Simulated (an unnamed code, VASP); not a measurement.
InSe in VASP and in the unnamed code

Contents of INCAR:

```
ALGO     = Normal         # electronic algorithm
DIPOL    = 0.5 0.5 0.342
EDIFF    = 1E-6           # SCF threshold, eV
ENCUT    = 400            # plane-wave cutoff, eV
GGA      = PS             # functional
GGA_COMPAT= False        
IDIPOL   = 3            
ISIF     = 2              # what is computed and relaxed
ISMEAR   = 0              # smearing method
IVDW     = 13             # dispersion correction
LASPH    = True           # aspherical terms in the spheres
LCHARG   = True           # write CHGCAR
LDIPOL   = True         
LELF     = True           # ELF
LREAL    = False          # projectors in reciprocal space
LVACPOTAV= True         
LVHAR    = True         
LWAVE    = False          # write WAVECAR
NBANDS   = 27             # bands
NELM     = 120            # most SCF steps
NELMDL   = -8           
PREC     = Accurate       # precision mode
SIGMA    = 0.04           # smearing width, eV
```

KPOINTS

```
k-points
0
Gamma
  12 12 1
```

File POSCAR:

```
InSe
1.0
    4.0769160153      0.0000000000      0.0000000000
   -2.0384580076      3.5307128383      0.0000000000
    0.0000000000      0.0000000000     30.5800000000
Se In
2 2
Direct
    0.6666666667      0.3333333333      0.2564196150
    0.6666666667      0.3333333333      0.4275535555
    0.3333333333      0.6666666667      0.2966717336
    0.3333333333      0.6666666667      0.3872015893
```

Input for the unnamed code:

```yaml
crystal:
  lattice:
    - [4.0769160153, 0.0, 0.0]
    - [-2.0384580076, 3.5307128383, 0.0]
    - [0.0, 0.0, 30.58]
  atoms:
    - { symbol: Se, position: [0.6666666667, 0.3333333333, 0.256419615] }
    - { symbol: In, position: [0.3333333333, 0.6666666667, 0.2966717336] }
    - { symbol: In, position: [0.3333333333, 0.6666666667, 0.3872015893] }
    - { symbol: Se, position: [0.6666666667, 0.3333333333, 0.4275535555] }
basis:
  ecutwfc: 420
kpoints:
  mp_grid: { grid: [12, 12, 1] }
hamiltonian:
  xc: pbesol
  dispersion: d4
  pseudopotentials: { kind: paw, paw: { folder: soft_1 } }
scf:
  occupations: { method: gaussian, width: 0.04 }
  n_extra_bands: 7
  max_iter: 160
output:
  forces: true
  eigenvalues: true
  write_density: true
  write_potential: true
  elf: true
  volumetric_format: npy
efield:
  axis: 3
  dipole_correction: true
```

Alike in both runs: task single point; functional PBEsol; dispersion D4; k mesh 12 × 12 × 1; occupations gaussian, width 0.04 eV; no spin polarisation.

|  | VASP | unnamed code |
| --- | --- | --- |
| version | VASP 6.6.1 | unnamed code |
| potentials or method | VASP PAW PBE potentials, release 64 (Se, In_d) | scalar-relativistic, plane waves, PAW |
| plane-wave cutoff (eV) | 400 | 420 |
| valence electrons in the cell | 38 | 58 |

VASP gave:

```
gap on the k mesh at the Fermi level (eV) : 1.27
least direct gap on the mesh (eV)         : 1.35
rms of the force components (eV/Å)        : 0.011
```

Which values does the unnamed code return?

gap on the k mesh at the Fermi level (eV): 1.28; least direct gap on the mesh (eV): 1.36; rms of the force components (eV/Å): 0.006.

VASP's potentials were made for PBE, not for PBEsol, and the unnamed code warns of the same on its side. VASP's potentials hold 38 valence electrons a cell and the unnamed code's 58, so a difference there can come from the potentials and not from the codes.

Time and hardware:

- unnamed code: 18 s of wall time on 2 threads of an Arm Neoverse V2, started by `dft run input.yaml --threads 2 --pin off --max-ram 5120MiB --backend cpu --events-out ev --progress --plain --runs-dir out`.

Each time is that of a single run on a shared host, so it is rough. A run may also have computed things that aren't shown. The unnamed code was a development build.
